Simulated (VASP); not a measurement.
Crystal: Te2O.

```
Te O
1.0
     5.05430    0.00000    0.00000
    -2.52715    4.37716    0.00000
     0.00000    0.00000    3.51102
Te O
2 1
Direct
  0.33333 0.66667 0.50000
  0.66667 0.33333 0.50000
  0.00000 0.00000 0.00000
```

The cell was generated, and may not be a known phase.

```yaml
Program: VASP 6.6.1
Task: relaxation of cell and atoms
Functional: PBE
Potentials_or_basis: VASP PAW PBE potentials, release 64 (Te, O)
Cutoff: 600 eV
k_mesh: 6 × 6 × 6
Occupations: gaussian, width 0.1 eV
Spin: no spin polarisation
```

At the start: pressure -6.1 GPa; volume 25.89 Å³/atom.

Task: Where does the relaxation end?

Result: Over 6 steps the energy falls by 120.1 meV/atom and the volume is 21.96 Å³/atom (-15.2 %); space group P6/mmm (No. 191, to 0.1 Å) before and after.

Step by step:
| step | energy change (eV) | largest force (eV/Å) | pressure (GPa) | volume (Å³) |
| --- | --- | --- | --- | --- |
| 1 | 0.0000 | 0.0000 | -6.12 | 77.68 |
| 2 | -0.3127 | 0.0000 | -0.53 | 67.06 |
| 3 | -0.3223 | 0.0000 | 0.95 | 65.44 |
| 4 | -0.3564 | 0.0000 | 0.73 | 64.90 |
| 5 | -0.3593 | 0.0000 | 0.66 | 65.03 |
| 6 | -0.3604 | 0.0000 | -0.21 | 65.88 |

Final structure:
```
Te O
1.0
     4.91719    0.00000    0.00000
    -2.45859    4.25841    0.00000
     0.00000    0.00000    3.14608
Te O
2 1
Direct
  0.33333 0.66667 0.50000
  0.66667 0.33333 0.50000
  0.00000 0.00000 0.00000
```

Caveat: the volume moved by over 15 % at a fixed basis, so the end points are rough.

Cost: the PBE cell relaxation behind this (3 atoms in its input) took 2.3 min of wall time on one MPI rank of Intel Xeon (Emerald Rapids). The command was `mpirun -np 1 vasp_std > vasp.out`. The host was shared with other jobs.
